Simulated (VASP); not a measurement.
# BeZn14O16 (a cell with a defect) in VASP: notebook

The runs below take BeZn14O16 (a cell with a defect) through single point, with PBE.

Everything below comes from runs of VASP 6.6.1. Logs are shortened: lines on timing, memory, paths and dates and some standing lists are left out, and cuts for length are marked.

## (1) The cell of the first run

The cell holds a defect, 31 atoms: a = 6.560 Å, b = 6.560 Å, c = 10.588 Å, α = 90.00°, β = 90.00°, γ = 120.00°.

## (2) Single point, PBE

File INCAR:

```
SYSTEM = BeZn14O16
PREC = Accurate
ENCUT = 520
EDIFF = 1E-6
ISMEAR = -1
SIGMA = 0.01
LREAL = Auto
LASPH = .TRUE.
NELM = 120
ALGO = Normal
ISIF = 2
LWAVE = .FALSE.
LCHARG = .FALSE.
GGA = PE
NELECT = 268.0
NBANDS = 154
GGA_COMPAT = .FALSE.
```

File KPOINTS:

```
Automatic mesh
0
G
  1 1 1
  0 0 0
```

File POSCAR:

```
BeZn14O16
1.0
    6.5598299812     -0.0000000007      0.0000000000
   -3.2799149912      5.6809794093      0.0000000000
    0.0000000000      0.0000000000     10.5880969600
Be Zn O
1 14 16
Direct
    0.2367312624      0.1179934860      0.2652467166
    0.1701698762      0.3254980551      0.0142164293
    0.3362685693      0.1677482265      0.7560293695
    0.1561893141      0.3178388463      0.4890641171
    0.3136356903      0.6564851761      0.2536015087
    0.1701220522      0.8438608906      0.0142018623
    0.3266781423      0.6629616869      0.7497842797
    0.1561209739      0.8375132218      0.4890661234
    0.8148908873      0.1668549910      0.2568985188
    0.6947597746      0.3469875187     -0.0267083255
    0.8426918606      0.1608550285      0.7471971517
    0.8148955985      0.6473697382      0.2568488181
    0.6634452584      0.8313689088      0.0034256887
    0.8426453143      0.6810671571      0.7472037138
    0.6622213566      0.8307073468      0.4926392383
    0.2873243633      0.1432485982      0.4053768181
    0.1869882398      0.3069897461      0.2010746876
    0.3416865883      0.1704428944      0.9469549257
    0.1738339276      0.3302747467      0.6808551222
    0.3194262219      0.6593298989      0.4393051684
    0.1869113288      0.8792526216      0.2010575215
    0.3226698215      0.6609537864      0.9406832025
    0.1737841068      0.8427704850      0.6808573438
    0.8268249394      0.1548141295      0.4361862723
    0.7908698631      0.3950565587      0.1529920152
    0.8550869075      0.1521795154      0.9366907147
    0.6801692589      0.3397005763      0.7649261945
    0.8267842396      0.6711988628      0.4361496967
    0.6405993023      0.8199731530      0.1893326681
    0.8550184083      0.7021221211      0.9367006876
    0.6589928147      0.8291277795      0.6842954279
```

Potentials or basis: VASP PAW PBE potentials, release 64 (Be, Zn, O).

The run is started by

```sh
> cat potpaw_PBE.64/Be/POTCAR potpaw_PBE.64/Zn/POTCAR potpaw_PBE.64/O/POTCAR > POTCAR
> mpirun -np 1 vasp_gam > vasp.out
```

OUTCAR:

```text
SYSTEM = BeZn14O16
   PREC = Accurate
   ENCUT = 520
   EDIFF = 1E-6
   ISMEAR = -1
   LREAL = Auto
   LASPH = .TRUE.
   NELM = 120
   ISIF = 2
   GGA = PE
   NELECT = 268.0

 ion  position               nearest neighbor table
   1  0.237  0.118  0.265-  16 1.51  21 1.58  17 1.58
   2  0.170  0.325  0.014-  26 1.97  18 1.99  17 1.99  22 2.06
   3  0.336  0.168  0.756-  27 1.96  19 2.01  23 2.01  18 2.02
   4  0.156  0.318  0.489-  24 1.95  16 1.95  20 2.01  19 2.03
   5  0.314  0.656  0.254-  20 1.97  29 1.98  21 2.09  17 2.09
   6  0.170  0.844  0.014-  30 1.97  18 1.99  21 1.99  22 2.06
   7  0.327  0.663  0.750-  31 2.01  22 2.02  19 2.03  23 2.03
   8  0.156  0.838  0.489-  28 1.95  16 1.96  20 2.01  23 2.03
   9  0.815  0.167  0.257-  24 1.90  25 1.93  29 2.10  17 2.22
  10  0.695  0.347  0.973-  25 1.98  18 2.03  26 2.06  30 2.06  27 2.21
  11  0.843  0.161  0.747-  27 1.95  31 2.00  19 2.01  26 2.01
  12  0.815  0.647  0.257-  28 1.90  25 1.93  29 2.10  21 2.21
  13  0.663  0.831  0.003-  30 1.97  26 1.97  29 1.97  22 2.05
  14  0.843  0.681  0.747-  27 1.95  31 2.00  23 2.01  30 2.01
  15  0.662  0.831  0.493-  28 1.94  24 1.94  20 2.03  31 2.03
  16  0.287  0.143  0.405-   1 1.51   4 1.95   8 1.96
  17  0.187  0.307  0.201-   1 1.58   2 1.99   5 2.09   9 2.22
  18  0.342  0.170  0.947-   2 1.99   6 1.99   3 2.02  10 2.03
  19  0.174  0.330  0.681-  11 2.01   3 2.01   7 2.03   4 2.03
  20  0.319  0.659  0.439-   5 1.97   8 2.01   4 2.01  15 2.03
  21  0.187  0.879  0.201-   1 1.58   6 1.99   5 2.09  12 2.21
  22  0.323  0.661  0.941-   7 2.02  13 2.05   6 2.06   2 2.06
  23  0.174  0.843  0.681-  14 2.01   3 2.01   7 2.03   8 2.03
  24  0.827  0.155  0.436-   9 1.90  15 1.94   4 1.95
  25  0.791  0.395  0.153-   9 1.93  12 1.93  10 1.98
  26  0.855  0.152  0.937-  13 1.97   2 1.97  11 2.01  10 2.06
  27  0.680  0.340  0.765-  14 1.95  11 1.95   3 1.96  10 2.21
  28  0.827  0.671  0.436-  12 1.90  15 1.94   8 1.95
  29  0.641  0.820  0.189-  13 1.97   5 1.98  12 2.10   9 2.10
  30  0.855  0.702  0.937-  13 1.97   6 1.97  14 2.01  10 2.06
  31  0.659  0.829  0.684-  14 2.00  11 2.00   7 2.01  15 2.03

  LATTYP: Found a hexagonal cell.
 ALAT       =     6.5598299812
 C/A-ratio  =     1.6140810037

  Lattice vectors:

 A1 = (   6.5598299812,  -0.0000000007,   0.0000000000)
 A2 = (  -3.2799149912,   5.6809794093,   0.0000000000)
 A3 = (   0.0000000000,   0.0000000000,  10.5880969600)

Analysis of symmetry for initial positions (statically):
=====================================================================
 Subroutine PRICEL returns:
 Original cell was already a primitive cell.

 Routine SETGRP: Setting up the symmetry group for a
 hexagonal supercell.

 Subroutine GETGRP returns: Found  1 space group operations
 (whereof  1 operations were pure point group operations)
 out of a pool of 24 trial point group operations.

The static configuration has the point symmetry C_1 .

Analysis of symmetry for dynamics (positions and initial velocities):
=====================================================================
 Subroutine PRICEL returns:
 Original cell was already a primitive cell.

 Routine SETGRP: Setting up the symmetry group for a
 hexagonal supercell.

 Subroutine GETGRP returns: Found  1 space group operations
 (whereof  1 operations were pure point group operations)
 out of a pool of 24 trial point group operations.

The dynamic configuration has the point symmetry C_1 .

 Subroutine INISYM returns: Found  1 space group operations
 (whereof  1 operations are pure point group operations),
 and found     1 'primitive' translations

----------------------------------------------------------------------------------------

                                     Primitive cell

  volume of cell :     394.5788

  direct lattice vectors                    reciprocal lattice vectors
     6.559829981 -0.000000001  0.000000000     0.152442975  0.088012993  0.000000000
    -3.279914991  5.680979409  0.000000000     0.000000000  0.176025986  0.000000000
     0.000000000  0.000000000 10.588096960     0.000000000  0.000000000  0.094445678

  length of vectors
     6.559829981  6.559829982 10.588096960     0.176025986  0.176025986  0.094445678

  position of ions in fractional coordinates (direct lattice)
     0.236731262  0.117993486  0.265246717
     0.170169876  0.325498055  0.014216429
     0.336268569  0.167748227  0.756029369
     0.156189314  0.317838846  0.489064117
     0.313635690  0.656485176  0.253601509
     0.170122052  0.843860891  0.014201862
[... 23 lines left out ...]
     0.855018408  0.702122121  0.936700688
     0.658992815  0.829127779  0.684295428

  ion indices of the primitive-cell ions
   primitive index   ion index
                 1           1
                 2           2
                 3           3
                 4           4
                 5           5
                 6           6
[... 23 lines left out ...]
                30          30
                31          31

----------------------------------------------------------------------------------------

 KPOINTS: Automatic mesh

Automatic generation of k-mesh.
 Grid dimensions read from file:
 generate k-points for:    1    1    1

 Generating k-lattice:

  Cartesian coordinates                     Fractional coordinates (reciprocal lattice)
     0.152442975  0.088012993  0.000000000     1.000000000  0.000000000  0.000000000
     0.000000000  0.176025986  0.000000000     0.000000000  1.000000000  0.000000000
     0.000000000  0.000000000  0.094445678     0.000000000  0.000000000  1.000000000

  Length of vectors
     0.176025986  0.176025986  0.094445678

  Shift w.r.t. Gamma in fractional coordinates (k-lattice)
     0.000000000  0.000000000  0.000000000

 Subroutine IBZKPT returns following result:
 ===========================================

 Found      1 irreducible k-points:

 Following reciprocal coordinates:
            Coordinates               Weight
  0.000000  0.000000  0.000000      1.000000
   k-points           NKPTS =      1   k-points in BZ     NKDIM =      1   number of bands    NBANDS=    154
   number of dos      NEDOS =    301   number of ions     NIONS =     31
   total plane-waves  NPLWV = 200000
   dimension x,y,z NGX =    50 NGY =   50 NGZ =   80
   dimension x,y,z NGXF=   100 NGYF=  100 NGZF=  160
   ions per type =               1  14  16
   NGX,Y,Z   is equivalent  to a cutoff of  12.67, 12.67, 12.56 a.u.
   NGXF,Y,Z  is equivalent  to a cutoff of  25.34, 25.34, 25.12 a.u.
 SYSTEM =  BeZn14O16
   PREC   = accura    normal or accurate (medium, high low for compatibility)
   ISTART =      0    job   : 0-new  1-cont  2-samecut
   ICHARG =      2    charge: 1-file 2-atom 10-const
   ISPIN  =      1    spin polarized calculation?
   LNONCOLLINEAR =      F non collinear calculations
   LSORBIT =      F    spin-orbit coupling
   LASPH  =      T    aspherical Exc in radial PAW
   ENCUT  =  520.0 eV  38.22 Ry    6.18 a.u.  12.20 12.20 19.69*2*pi/ulx,y,z
   NELM   =    120;   NELMIN=  2; NELMDL= -5     # of ELM steps
   EDIFF  = 0.1E-05   stopping-criterion for ELM
   LREAL  =      T    real-space projection
   EDIFFG = 0.1E-04   stopping-criterion for IOM
   NSW    =      0    number of steps for IOM
   IBRION =     -1    ionic relax: 0-MD 1-quasi-New 2-CG
   NFREE  =      0    steps in history (QN), initial steepest desc. (CG)
   ISIF   =      2    stress and relaxation
   ISYM   =      2    0-nonsym 1-usesym 2-fastsym
   POTIM  = 0.5000    time-step for ionic-motion
   TEBEG  =    0.0;   TEEND  =   0.0 temperature during run
   PSTRESS=    0.0 pullay stress
   NELECT =     268.0000    total number of electrons
   NUPDOWN=      -1.0000    fix difference up-down
   EMIN   =  10.00;   EMAX   =-10.00  energy-range for DOS
   EFERMI =   0.00;   METHOD = LEGACY
   ISMEAR =    -1;   SIGMA  =   0.01  broadening in eV -4-tet -1-fermi 0-gaus
   EFERMI_NEDOS =   21; number of points for ismear=-14 and -15
   IALGO  =     38    algorithm
   IMIX   =      4    mixing-type and parameters
     AMIX     =   0.40;   BMIX     =  1.00
     AMIX_MAG =   1.60;   BMIX_MAG =  1.00
  volume/ion in A,a.u.               =      12.73        85.90
  Fermi-wavevector in a.u.,A,eV,Ry     =   1.439048  2.719406 28.175738  2.070858
  Thomas-Fermi vector in A             =   2.557947
   LORBIT       =      0    0 simple, 1 ext, 2 COOP (PROOUT), +10 PAW based schemes
   GGA     = PE    functional components
   LHFCALC =     F    Hartree Fock is set to
   AEXX    =    0.0000 exact exchange contribution
   IVDW    =     0    specifies the selected vdW correction
   LEPSILON=     F    determine dielectric tensor
   LRPA    =     F    only Hartree local field effects (RPA)
 non-spin polarized calculation
  energy-cutoff  :      520.00
  volume of cell :      394.58
 maximum number of plane-waves:      5306
 NGX is ok and might be reduce to    50
   NGX = 25   NGY = 25   NGZ = 39

 number of electron     268.0000013 magnetization

 Free energy of the ion-electron system (eV)
  ---------------------------------------------------
  ext. energy  EPLUGINS =         0.00000000
  ---------------------------------------------------
  free energy    TOTEN  =      -134.72768574 eV

  energy without entropy =     -134.72768574  energy(sigma->0) =     -134.72768574

 E-fermi :   1.4406     XC(G=0): -10.3372

 val. band max:        1.2434382007   @ k =   0.0000   0.0000   0.0000
 cond. band min:       1.6379759407   @ k =   0.0000   0.0000   0.0000
 fundamental gap:      0.3945377400
 Fermi energy:         1.4406271253

 k-point     1 :       0.0000    0.0000    0.0000
  band No.  band energies     occupation
      1     -17.1229      2.00000
      2     -16.8708      2.00000
      3     -16.6802      2.00000
      4     -16.5479      2.00000
      5     -16.5444      2.00000
      6     -16.4777      2.00000
[... 138 lines left out ...]
    145       6.7328      0.00000
    146       6.8592      0.00000
 [bands above 146 left out]

------------------------ aborting loop because EDIFF is reached ----------------------------------------

  FORCE on cell =-STRESS in cart. coord.  units (eV):
  Direction    XX          YY          ZZ          XY          YZ          ZX
  --------------------------------------------------------------------------------------
  -------------------------------------------------------------------------------------
  Total       20.1034805     18.3668303      8.6927089      1.5072122     -0.6388335     -1.1078570
  in kB       81.6296863     74.5780608     35.2965297      6.1199981     -2.5939678     -4.4984261
  external PRESSURE =      63.8347589 kB  Pullay stress =       0.0000000 kB

 VOLUME and BASIS-vectors are now :
 -----------------------------------------------------------------------------
  energy-cutoff  :      520.00
  volume of cell :      394.58
      direct lattice vectors                 reciprocal lattice vectors
     6.559829981 -0.000000001  0.000000000     0.152442975  0.088012993  0.000000000
    -3.279914991  5.680979409  0.000000000     0.000000000  0.176025986  0.000000000
     0.000000000  0.000000000 10.588096960     0.000000000  0.000000000  0.094445678

 POSITION                                       TOTAL-FORCE (eV/Angst)
 -----------------------------------------------------------------------------------
      1.16591      0.67032      2.80846         0.015630      0.010160     -0.005539
      0.04868      1.84915      0.15052        -0.006828      0.015113      0.013160
      1.65566      0.95297      8.00491        -0.016638     -0.009932     -0.005166
     -0.01791      1.80564      5.17826         0.016679      0.019003      0.020626
     -0.09582      3.72948      2.68516        -0.023964     -0.014453     -0.030306
     -1.65182      4.79396      0.15037         0.009353     -0.012547      0.013179
[... 23 lines left out ...]
      3.30587      3.98874      9.91788         0.002861     -0.018674     -0.009837
      1.60341      4.71026      7.24539        -0.001616     -0.001063     -0.018998
 -----------------------------------------------------------------------------------
    total drift:                               -0.007371     -0.001341      0.013716

  FREE ENERGIE OF THE ION-ELECTRON SYSTEM (eV)
  ---------------------------------------------------
  free  energy   TOTEN  =      -134.7276857428 eV

  energy  without entropy=     -134.7276857405  energy(sigma->0) =     -134.72768574
```

Wall time 2.1 min (1 thread of AMD EPYC 7R43 (Zen 3), shared host); peak memory 0.4 GiB.

Results:

| Item | Value |
| --- | --- |
| Free energy | -134.7277 eV |
| Largest force | 0.075 eV/Å |

Forces on the atoms (eV/Å):
```
Be   0.016  0.010 -0.006
Zn  -0.007  0.015  0.013
Zn  -0.017 -0.010 -0.005
Zn   0.017  0.019  0.021
Zn  -0.024 -0.014 -0.030
Zn   0.009 -0.013  0.013
Zn  -0.006 -0.003  0.011
Zn   0.025  0.005  0.021
Zn   0.007 -0.026 -0.031
Zn  -0.003 -0.001 -0.006
Zn   0.025  0.000 -0.021
Zn  -0.019  0.018 -0.030
Zn  -0.013 -0.008  0.015
Zn   0.013  0.021 -0.020
Zn  -0.026 -0.014  0.019
O    0.033  0.018 -0.052
O    0.007 -0.016  0.028
O    0.001  0.002 -0.009
O    0.000  0.008 -0.022
O    0.015  0.008  0.055
O   -0.007  0.014  0.029
O   -0.018 -0.010 -0.002
O    0.009 -0.002 -0.022
O   -0.051  0.029  0.045
O    0.007  0.004 -0.029
O   -0.015  0.012 -0.009
O    0.008  0.005 -0.005
O    0.000 -0.060  0.046
O    0.012  0.006  0.011
O    0.003 -0.019 -0.010
O   -0.002 -0.001 -0.019
```

Caveat: the k points lie up to 1.11 Å⁻¹ apart; the cell carries a net charge on a neutralising background, which shifts energy and pressure; the cell is charged against a uniform background, so pressure and absolute levels hang on convention.

(Part 1 of 2 ends here.)
